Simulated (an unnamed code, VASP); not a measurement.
Two plane-wave programs on GaN

File INCAR:

```
ALGO = Normal
EDIFF = 1E-6
ENCUT = 520
GGA = PE
ISIF = 2
ISMEAR = 0
LASPH = True
LCHARG = False
LREAL = False
LWAVE = False
NBANDS = 36
NELM = 80
PREC = Accurate
SIGMA = 0.05
```

The input KPOINTS:

```
k-points
0
Gamma
  10 10 4
```

Contents of POSCAR:

```
GaN
1.0
    2.2742384928     -2.2742384928      0.0000000000
    2.2742384928      0.0000000000     -2.2742384928
    6.4438273454      3.6008018056      3.6008018056
Ga N
3 3
Direct
    0.6700986100     -0.3299013900      0.7917000000
    0.1423319433      0.1423319433      0.4583666667
    0.6145652767      0.6145652767      0.1250333333
    0.3020402767      0.3020402767      0.8750333333
    0.7742736100     -0.2257263900      0.5417000000
    0.2465069433      0.2465069433      0.2083666667
```

Input for the unnamed code:

```yaml
crystal:
  lattice:
    - [2.2742384928, -2.2742384928, 0.0]
    - [2.2742384928, 0.0, -2.2742384928]
    - [6.4438273454, 3.6008018056, 3.6008018056]
  atoms:
    - { symbol: Ga, position: [0.67009861, -0.32990139, 0.7917] }
    - { symbol: Ga, position: [0.1423319433, 0.1423319433, 0.4583666667] }
    - { symbol: Ga, position: [0.6145652767, 0.6145652767, 0.1250333333] }
    - { symbol: "N", position: [0.3020402767, 0.3020402767, 0.8750333333] }
    - { symbol: "N", position: [0.77427361, -0.22572639, 0.5417] }
    - { symbol: "N", position: [0.2465069433, 0.2465069433, 0.2083666667] }
basis:
  ecutwfc: 420
kpoints:
  mp_grid: { grid: [10, 10, 4] }
hamiltonian:
  xc: pbe
scf:
  occupations: { method: gaussian, width: 0.05 }
output:
  forces: true
  stress: true
  eigenvalues: true
```

Alike in both runs: task single point; functional PBE; k mesh 10 × 10 × 4; occupations gaussian, width 0.05 eV; no spin polarisation.

```csv
,VASP,unnamed code
version,VASP 6.6.1,unnamed code
potentials or method,"VASP PAW PBE potentials, release 64 (Ga_d, N), cutoff 520 eV","scalar-relativistic, plane waves, PAW"
valence electrons in the cell,54,54
```

The unnamed code gave:

```
gap on the k mesh at the Fermi level (eV)                     : 0.31
least direct gap on the mesh (eV)                             : 0.31
pressure (GPa)                                                : 0.0
traceless stress, the component that is largest in VASP (GPa) : 7.31
rms of the force components (eV/Å)                            : 0.319
```

Estimate VASP's values.

gap on the k mesh at the Fermi level (eV): 0.31; least direct gap on the mesh (eV): 0.31; pressure (GPa): 0.0; traceless stress, the component that is largest in VASP (GPa): 7.32; rms of the force components (eV/Å): 0.319.

Atom by atom the forces differ by 0.003 eV/Å (rms over components). With one functional, cell and mesh, what is left measures potentials, basis and numerics.

Cost of the runs:

|  | unnamed code | VASP |
| --- | --- | --- |
| wall time | 8.6 s | not given |
| run on | 2 threads | 1 core |
| processor | Arm Neoverse V2 | Intel Xeon 6975P-C (Granite Rapids) |
| launch command | `dft run input.yaml --threads 2 --pin off --max-ram 5120MiB --backend cpu --events-out ev --progress --plain --runs-dir out` | `mpirun -np 1 vasp_std > vasp.out` |

Each time is that of a single run on a host shared with other jobs, which can slow it. A run may also have computed things that aren't shown. The unnamed code was a development build. These times show the scale of the cost.
